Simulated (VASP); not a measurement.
# ZrS2 in VASP: further runs

The runs below take ZrS2 through single point, with PBE+D3(BJ).

Program: VASP 6.6.1. These are calculated values, not measurements. Logs are shortened: lines on timing, memory, paths and dates and some standing lists are left out, and cuts for length are marked.

## Step 1: The cell of the first run

The cell holds a slab with vacuum, 3 atoms: a = 3.503 Å, b = 3.503 Å, c = 32.000 Å, α = 90.00°, β = 90.00°, γ = 120.00°.

## Step 2: Single point, PBE+D3(BJ) (biaxial strain -0.040, then relaxed in part)

INCAR

```
PREC = Accurate
ENCUT = 400
EDIFF = 1E-6
ISMEAR = 0
SIGMA = 0.02
LREAL = False
LASPH = True
NELM = 120
ALGO = Normal
ISIF = 2
LWAVE = False
LCHARG = True
LDIPOL = True
IDIPOL = 3
DIPOL = 0.5 0.5 0.500
GGA = PE
IVDW = 12
LELF = True
LVHAR = True
LVACPOTAV = True
NBANDS = 19
GGA_COMPAT = False
NELMDL = -8
```

KPOINTS

```
Automatic mesh
0
Gamma
  9 9 1
```

POSCAR

```
ZrS2
1.0
    3.5030163986      0.0000000000      0.0000000000
   -1.7515081993      3.0337011911      0.0000000000
    0.0000000000      0.0000000000     32.0000000000
Zr S
1 2
Direct
    0.0000000000      0.0000000000      0.5000000000
    0.3333333333      0.6666666667      0.5476396001
    0.6666666667      0.3333333333      0.4523603999
```

Potentials or basis: VASP PAW PBE potentials, release 64 (Zr_sv, S).

Started as:

```sh
$ cat potpaw_PBE.64/Zr_sv/POTCAR potpaw_PBE.64/S/POTCAR > POTCAR
$ mpirun -np 1 vasp_std > vasp.out
```

OUTCAR:

```text
PREC = Accurate
   ENCUT = 400
   EDIFF = 1E-6
   ISMEAR = 0
   LREAL = False
   LASPH = True
   NELM = 120
   ISIF = 2
   GGA = PE
   IVDW = 12
   NELMDL = -8
 IVDW          = 12

 ion  position               nearest neighbor table
   1  0.000  0.000  0.500-   2 2.53   3 2.53   3 2.53   2 2.53   3 2.53   2 2.53
   2  0.333  0.667  0.548-   1 2.53   1 2.53   1 2.53
   3  0.667  0.333  0.452-   1 2.53   1 2.53   1 2.53

  LATTYP: Found a hexagonal cell.
 ALAT       =     3.5030163986
 C/A-ratio  =     9.1349843560

  Lattice vectors:

 A1 = (   3.5030163986,   0.0000000000,   0.0000000000)
 A2 = (  -1.7515081993,   3.0337011911,   0.0000000000)
 A3 = (   0.0000000000,   0.0000000000,  32.0000000000)

Analysis of symmetry for initial positions (statically):
=====================================================================
 Subroutine PRICEL returns:
 Original cell was already a primitive cell.

 Routine SETGRP: Setting up the symmetry group for a
 hexagonal supercell.

 Subroutine GETGRP returns: Found 12 space group operations
 (whereof 12 operations were pure point group operations)
 out of a pool of 24 trial point group operations.

The static configuration has the point symmetry D_3d.

Analysis of symmetry for dynamics (positions and initial velocities):
=====================================================================
 Subroutine PRICEL returns:
 Original cell was already a primitive cell.

 Routine SETGRP: Setting up the symmetry group for a
 hexagonal supercell.

 Subroutine GETGRP returns: Found 12 space group operations
 (whereof 12 operations were pure point group operations)
 out of a pool of 24 trial point group operations.

The dynamic configuration has the point symmetry D_3d.

 Subroutine INISYM returns: Found 12 space group operations
 (whereof 12 operations are pure point group operations),
 and found     1 'primitive' translations

----------------------------------------------------------------------------------------

                                     Primitive cell

  volume of cell :     340.0674

  direct lattice vectors                    reciprocal lattice vectors
     3.503016399  0.000000000  0.000000000     0.285468261  0.164815177  0.000000000
    -1.751508199  3.033701191  0.000000000     0.000000000  0.329630355  0.000000000
     0.000000000  0.000000000 32.000000000     0.000000000  0.000000000  0.031250000

  length of vectors
     3.503016399  3.503016399 32.000000000     0.329630355  0.329630355  0.031250000

  position of ions in fractional coordinates (direct lattice)
     0.000000000  0.000000000  0.500000000
     0.333333333  0.666666667  0.547639600
     0.666666667  0.333333333  0.452360400

  ion indices of the primitive-cell ions
   primitive index   ion index
                 1           1
                 2           2
                 3           3

----------------------------------------------------------------------------------------

 KPOINTS: Automatic mesh

Automatic generation of k-mesh.
 Grid dimensions read from file:
 generate k-points for:    9    9    1

 Generating k-lattice:

  Cartesian coordinates                     Fractional coordinates (reciprocal lattice)
     0.031718696  0.018312797  0.000000000     0.111111111  0.000000000  0.000000000
     0.000000000  0.036625595  0.000000000     0.000000000  0.111111111  0.000000000
     0.000000000  0.000000000  0.031250000     0.000000000  0.000000000  1.000000000

  Length of vectors
     0.036625595  0.036625595  0.031250000

  Shift w.r.t. Gamma in fractional coordinates (k-lattice)
     0.000000000  0.000000000  0.000000000

 Subroutine IBZKPT returns following result:
 ===========================================

 Found     12 irreducible k-points:

 Following reciprocal coordinates:
            Coordinates               Weight
  0.000000  0.000000  0.000000      1.000000
  0.111111 -0.000000  0.000000      6.000000
  0.222222 -0.000000  0.000000      6.000000
  0.333333 -0.000000  0.000000      6.000000
  0.444444 -0.000000  0.000000      6.000000
  0.111111  0.111111  0.000000      6.000000
  0.222222  0.111111  0.000000     12.000000
  0.333333  0.111111  0.000000     12.000000
  0.444444  0.111111  0.000000      6.000000
  0.222222  0.222222  0.000000      6.000000
  0.333333  0.222222  0.000000     12.000000
  0.333333  0.333333  0.000000      2.000000
   k-points           NKPTS =     12   k-points in BZ     NKDIM =     12   number of bands    NBANDS=     19
   number of dos      NEDOS =    301   number of ions     NIONS =      3
   total plane-waves  NPLWV = 120960
   dimension x,y,z NGX =    24 NGY =   24 NGZ =  210
   dimension x,y,z NGXF=    48 NGYF=   48 NGZF=  420
   ions per type =               1   2
   NGX,Y,Z   is equivalent  to a cutoff of  11.39, 11.39, 10.91 a.u.
   NGXF,Y,Z  is equivalent  to a cutoff of  22.78, 22.78, 21.82 a.u.
 SYSTEM =  unknown system
   PREC   = accura    normal or accurate (medium, high low for compatibility)
   ISTART =      0    job   : 0-new  1-cont  2-samecut
   ICHARG =      2    charge: 1-file 2-atom 10-const
   ISPIN  =      1    spin polarized calculation?
   LNONCOLLINEAR =      F non collinear calculations
   LSORBIT =      F    spin-orbit coupling
   LASPH  =      T    aspherical Exc in radial PAW
   ENCUT  =  400.0 eV  29.40 Ry    5.42 a.u.   5.71  5.71 52.18*2*pi/ulx,y,z
   NELM   =    120;   NELMIN=  2; NELMDL= -8     # of ELM steps
   EDIFF  = 0.1E-05   stopping-criterion for ELM
   LREAL  =      F    real-space projection
   EDIFFG = 0.1E-04   stopping-criterion for IOM
   NSW    =      0    number of steps for IOM
   IBRION =     -1    ionic relax: 0-MD 1-quasi-New 2-CG
   NFREE  =      0    steps in history (QN), initial steepest desc. (CG)
   ISIF   =      2    stress and relaxation
   ISYM   =      2    0-nonsym 1-usesym 2-fastsym
   POTIM  = 0.5000    time-step for ionic-motion
   TEBEG  =    0.0;   TEEND  =   0.0 temperature during run
   PSTRESS=    0.0 pullay stress
   NELECT =      24.0000    total number of electrons
   NUPDOWN=      -1.0000    fix difference up-down
   EMIN   =  10.00;   EMAX   =-10.00  energy-range for DOS
   EFERMI =   0.00;   METHOD = LEGACY
   ISMEAR =     0;   SIGMA  =   0.02  broadening in eV -4-tet -1-fermi 0-gaus
   EFERMI_NEDOS =   21; number of points for ismear=-14 and -15
   IALGO  =     38    algorithm
   IMIX   =      4    mixing-type and parameters
     AMIX     =   0.40;   BMIX     =  1.00
     AMIX_MAG =   1.60;   BMIX_MAG =  1.00
  volume/ion in A,a.u.               =     113.36       764.96
  Fermi-wavevector in a.u.,A,eV,Ry     =   0.676535  1.278466  6.227381  0.457700
  Thomas-Fermi vector in A             =   1.753877
   LORBIT       =      0    0 simple, 1 ext, 2 COOP (PROOUT), +10 PAW based schemes
   GGA     = PE    functional components
   LHFCALC =     F    Hartree Fock is set to
   AEXX    =    0.0000 exact exchange contribution
   IVDW    =    12    specifies the selected vdW correction
   LEPSILON=     F    determine dielectric tensor
   LRPA    =     F    only Hartree local field effects (RPA)
 non-spin polarized calculation
 Gauss-broadening in eV      SIGMA  =   0.02
  energy-cutoff  :      400.00
  volume of cell :      340.07
 maximum number of plane-waves:      6209
 NGX is ok and might be reduce to    24
   NGX = 11   NGY = 11   NGZ =105

 number of electron      24.0000001 magnetization

 dipolmoment           0.000000      0.000000     -0.000000 electrons x Angstroem

 Free energy of the ion-electron system (eV)
  ---------------------------------------------------
  ext. energy  EPLUGINS =         0.00000000
  ---------------------------------------------------
  free energy    TOTEN  =       -21.25291294 eV

  energy without entropy =      -21.25291294  energy(sigma->0) =      -21.25291294

 E-fermi :  -3.7423     XC(G=0):  -2.1874

 val. band max:       -3.9006337799   @ k =   0.0000   0.0000   0.0000
 cond. band min:      -3.3106503680   @ k =   0.4444  -0.0000   0.0000
 fundamental gap:      0.5899834119
 Fermi energy:        -3.7423382430

 k-point     1 :       0.0000    0.0000    0.0000
  band No.  band energies     occupation
      1     -52.7434      2.00000
      2     -30.8592      2.00000
      3     -30.6397      2.00000
      4     -30.6397      2.00000
      5     -16.7758      2.00000
      6     -15.6375      2.00000
[... 11 lines left out ...]
     18       1.5278      0.00000
     19       1.7764      0.00000

 k-point     2 :       0.1111   -0.0000    0.0000
  band No.  band energies     occupation
      1     -52.7393      2.00000
      2     -30.8481      2.00000
      3     -30.6888      2.00000
      4     -30.6502      2.00000
      5     -16.6295      2.00000
      6     -15.6421      2.00000
[... 11 lines left out ...]
     18       1.8517      0.00000
     19       2.0402      0.00000

 k-point     3 :       0.2222   -0.0000    0.0000
  band No.  band energies     occupation
      1     -52.7290      2.00000
      2     -30.8234      2.00000
      3     -30.8072      2.00000
      4     -30.6765      2.00000
      5     -16.2513      2.00000
      6     -15.6436      2.00000
[... 11 lines left out ...]
     18       2.5276      0.00000
     19       2.7077      0.00000

 k-point     4 :       0.3333   -0.0000    0.0000
  band No.  band energies     occupation
      1     -52.7172      2.00000
      2     -30.9461      2.00000
      3     -30.7868      2.00000
      4     -30.7062      2.00000
      5     -15.9009      2.00000
      6     -15.5199      2.00000
[... 143 lines left out ...]
     18       3.8035      0.00000
     19       4.0106      0.00000

 k-point    11 :       0.3333    0.2222    0.0000
  band No.  band energies     occupation
      1     -52.7061      2.00000
      2     -30.9798      2.00000
      3     -30.8277      2.00000
      4     -30.7567      2.00000
      5     -15.5977      2.00000
      6     -15.3351      2.00000
[... 11 lines left out ...]
     18       3.9618      0.00000
     19       4.2986      0.00000

 k-point    12 :       0.3333    0.3333    0.0000
  band No.  band energies     occupation
      1     -52.7040      2.00000
      2     -30.9182      2.00000
      3     -30.9182      2.00000
      4     -30.7516      2.00000
      5     -15.4215      2.00000
      6     -15.4215      2.00000
[... 11 lines left out ...]
     18       4.3825      0.00000
     19       5.2060      0.00000

------------------------ aborting loop because EDIFF is reached ----------------------------------------

 Edisp (eV)   -0.79372

 E8    (eV) :    -0.3603

  FORCE on cell =-STRESS in cart. coord.  units (eV):
  Direction    XX          YY          ZZ          XY          YZ          ZX
  --------------------------------------------------------------------------------------
  -------------------------------------------------------------------------------------
  Total       2.88444     2.88444    -0.01401     0.00000     0.00000     0.00000
  in kB      13.58962    13.58962    -0.06601     0.00000     0.00000     0.00000
  external pressure =        9.04 kB  Pullay stress =        0.00 kB

 VOLUME and BASIS-vectors are now :
 -----------------------------------------------------------------------------
  energy-cutoff  :      400.00
  volume of cell :      340.07
      direct lattice vectors                 reciprocal lattice vectors
     3.503016399  0.000000000  0.000000000     0.285468261  0.164815177  0.000000000
    -1.751508199  3.033701191  0.000000000     0.000000000  0.329630355  0.000000000
     0.000000000  0.000000000 32.000000000     0.000000000  0.000000000  0.031250000

 POSITION                                       TOTAL-FORCE (eV/Angst)
 -----------------------------------------------------------------------------------
      0.00000      0.00000     16.00000         0.000000     -0.000000      0.000000
     -0.00000      2.02247     17.52447        -0.000000     -0.000000      0.011224
      1.75151      1.01123     14.47553         0.000000      0.000000     -0.011224
 -----------------------------------------------------------------------------------
    total drift:                               -0.000000      0.000000     -0.000000

  FREE ENERGIE OF THE ION-ELECTRON SYSTEM (eV)
  ---------------------------------------------------
  free  energy   TOTEN  =       -22.0466345315 eV

  energy  without entropy=      -22.0466345315  energy(sigma->0) =      -22.04663453

 vacuum level on the upper side and lower side of the slab         2.150         2.150
```

Run time: 63 s. Hardware: 1 thread of AMD EPYC 9R45 (Zen 5), shared host; peak memory 0.32 GiB.

Results:

* Free energy: -22.0466 eV
* Largest force: 0.011 eV/Å
* Band gap on the k mesh: 0.59 eV (least direct gap 1.54 eV)
* Dispersion energy per atom: -0.265 eV

Forces in eV/Å, atoms in the order of the input:
```
Zr   0.000  0.000  0.000
S    0.000  0.000  0.011
S    0.000  0.000 -0.011
```

Caveat: the cell differs from its parent crystal (biaxial strain -0.040, then relaxed in part); semilocal functionals underestimate gaps, and a narrow one can read as zero.

## Step 3: Single point, PBE+D3(BJ) (biaxial strain -0.020, then relaxed in part)

INCAR

```
SYSTEM = ZrS2
ALGO = Normal
DIPOL = 0.5 0.5 0.500
EDIFF = 1E-6
ENCUT = 400
GGA = PE
GGA_COMPAT = .FALSE.
IDIPOL = 3
ISIF = 2
ISMEAR = 0
IVDW = 12
LASPH = .TRUE.
LCHARG = .FALSE.
LDIPOL = .TRUE.
LREAL = .FALSE.
LWAVE = .FALSE.
NBANDS = 19
NELM = 120
NELMDL = -8
PREC = Accurate
SIGMA = 0.02
```

KPOINTS

```
k-points
0
G
  9 9 1
  0 0 0
```

POSCAR

```
ZrS2
1.0
    3.5759959069      0.0000000000      0.0000000000
   -1.7879979534      3.0969032992      0.0000000000
    0.0000000000      0.0000000000     32.0000000000
Zr S
1 2
Direct
    0.0000000000      0.0000000000      0.5000000000
    0.3333333333      0.6666666667      0.5466195336
    0.6666666667      0.3333333333      0.4533804664
```

Potentials or basis: VASP PAW PBE potentials, release 64 (Zr_sv, S).

Started as:

```sh
$ cat potpaw_PBE.64/Zr_sv/POTCAR potpaw_PBE.64/S/POTCAR > POTCAR
$ mpirun -np 1 vasp_std > vasp.out
```

OUTCAR:

```text
SYSTEM = ZrS2
   EDIFF = 1E-6
   ENCUT = 400
   GGA = PE
   ISIF = 2
   ISMEAR = 0
   IVDW = 12
   LASPH = .TRUE.
   LREAL = .FALSE.
   NELM = 120
   NELMDL = -8
   PREC = Accurate
 IVDW          = 12

 ion  position               nearest neighbor table
   1  0.000  0.000  0.500-   2 2.55   3 2.55   2 2.55   3 2.55   3 2.55   2 2.55
   2  0.333  0.667  0.547-   1 2.55   1 2.55   1 2.55
   3  0.667  0.333  0.453-   1 2.55   1 2.55   1 2.55

  LATTYP: Found a hexagonal cell.
 ALAT       =     3.5759959069
 C/A-ratio  =     8.9485561038

  Lattice vectors:

 A1 = (   3.5759959069,   0.0000000000,   0.0000000000)
 A2 = (  -1.7879979534,   3.0969032992,   0.0000000000)
 A3 = (   0.0000000000,   0.0000000000,  32.0000000000)

Analysis of symmetry for initial positions (statically):
=====================================================================
 Subroutine PRICEL returns:
 Original cell was already a primitive cell.

 Routine SETGRP: Setting up the symmetry group for a
 hexagonal supercell.

 Subroutine GETGRP returns: Found 12 space group operations
 (whereof 12 operations were pure point group operations)
[... 162 lines left out ...]
 fundamental gap:      0.8752002412
 Fermi energy:        -3.9915633122

 k-point     1 :       0.0000    0.0000    0.0000
  band No.  band energies     occupation
      1     -52.9971      2.00000
      2     -31.0866      2.00000
      3     -30.9020      2.00000
      4     -30.9020      2.00000
      5     -16.7967      2.00000
      6     -15.6553      2.00000
[... 241 lines left out ...]
      6     -15.5385      2.00000
[... 11 lines left out ...]
     18       4.3072      0.00000
     19       4.9576      0.00000

------------------------ aborting loop because EDIFF is reached ----------------------------------------

 vacuum level on the upper side and lower side of the slab       (xc-potential included)        -0.007        -0.007

 Edisp (eV)   -0.76435

 E8    (eV) :    -0.3470

  FORCE on cell =-STRESS in cart. coord.  units (eV):
  Direction    XX          YY          ZZ          XY          YZ          ZX
  --------------------------------------------------------------------------------------
  -------------------------------------------------------------------------------------
  Total       1.35972     1.35972    -0.01573     0.00000     0.00000     0.00000
  in kB       6.14731     6.14731    -0.07112     0.00000     0.00000     0.00000
  external pressure =        4.07 kB  Pullay stress =        0.00 kB

 VOLUME and BASIS-vectors are now :
 -----------------------------------------------------------------------------
  energy-cutoff  :      400.00
  volume of cell :      354.38
      direct lattice vectors                 reciprocal lattice vectors
     3.575995907  0.000000000  0.000000000     0.279642378  0.161451602  0.000000000
    -1.787997953  3.096903299  0.000000000     0.000000000  0.322903205  0.000000000
     0.000000000  0.000000000 32.000000000     0.000000000  0.000000000  0.031250000

 POSITION                                       TOTAL-FORCE (eV/Angst)
 -----------------------------------------------------------------------------------
      0.00000      0.00000     16.00000         0.000000      0.000000      0.000000
     -0.00000      2.06460     17.49183        -0.000000      0.000000      0.010708
      1.78800      1.03230     14.50817         0.000000      0.000000     -0.010708
 -----------------------------------------------------------------------------------
    total drift:                               -0.000000     -0.000000      0.000000

  FREE ENERGIE OF THE ION-ELECTRON SYSTEM (eV)
  ---------------------------------------------------
  free  energy   TOTEN  =       -22.1349057869 eV

  energy  without entropy=      -22.1349057869  energy(sigma->0) =      -22.13490579

 vacuum level on the upper side and lower side of the slab         2.074         2.074
```

OSZICAR:

```text
N       E                     dE             d eps       ncg     rms          rms(c)
DAV:   1     0.155155409097E+03    0.15516E+03   -0.89614E+03   592   0.741E+02
DAV:   2    -0.300814336997E+01   -0.15816E+03   -0.15357E+03   658   0.194E+02
DAV:   3    -0.225403778434E+02   -0.19532E+02   -0.19080E+02   772   0.627E+01
[... 17 lines left out ...]
DAV:  21    -0.213705386591E+02   -0.44149E-04   -0.16300E-06   506   0.391E-03    0.290E-03
DAV:  22    -0.213705487952E+02   -0.10136E-04   -0.20115E-07   498   0.151E-03    0.130E-03
DAV:  23    -0.213705555601E+02   -0.67649E-05   -0.19140E-07   447   0.120E-03    0.357E-04
DAV:  24    -0.213705578905E+02   -0.23304E-05   -0.54653E-08   471   0.652E-04    0.472E-04
DAV:  25    -0.213705587241E+02   -0.83353E-06   -0.14772E-08   416   0.346E-04
   1 F= -.22134906E+02 E0= -.22134906E+02  d E =-.954607E-33
```

stdout:

```text
POSCAR found type information on POSCAR ZrS
 POSCAR found :  2 types and       3 ions
 scaLAPACK will be used
 LDA part: xc-table for (Slater+PW92), standard interpolation
 POSCAR, INCAR and KPOINTS ok, starting setup
 FFT: planning ... GRIDC
 FFT: planning ... GRID_SOFT
 FFT: planning ... GRID
 WAVECAR not read
 entering main loop
```

Run time: 63 s. Hardware: 1 thread of AMD EPYC 9R45 (Zen 5), shared host; peak memory 0.32 GiB.

What came out:

| Item | Value |
| --- | --- |
| Free energy | -22.1349 eV |
| Largest force | 0.011 eV/Å |
| Band gap on the k mesh | 0.88 eV (least direct gap 1.65 eV) |
| Dispersion energy per atom | -0.255 eV |

Forces on the atoms (eV/Å):
```
Zr   0.000  0.000  0.000
S    0.000  0.000  0.011
S    0.000  0.000 -0.011
```

Caveat: the cell differs from its parent crystal (biaxial strain -0.020, then relaxed in part).
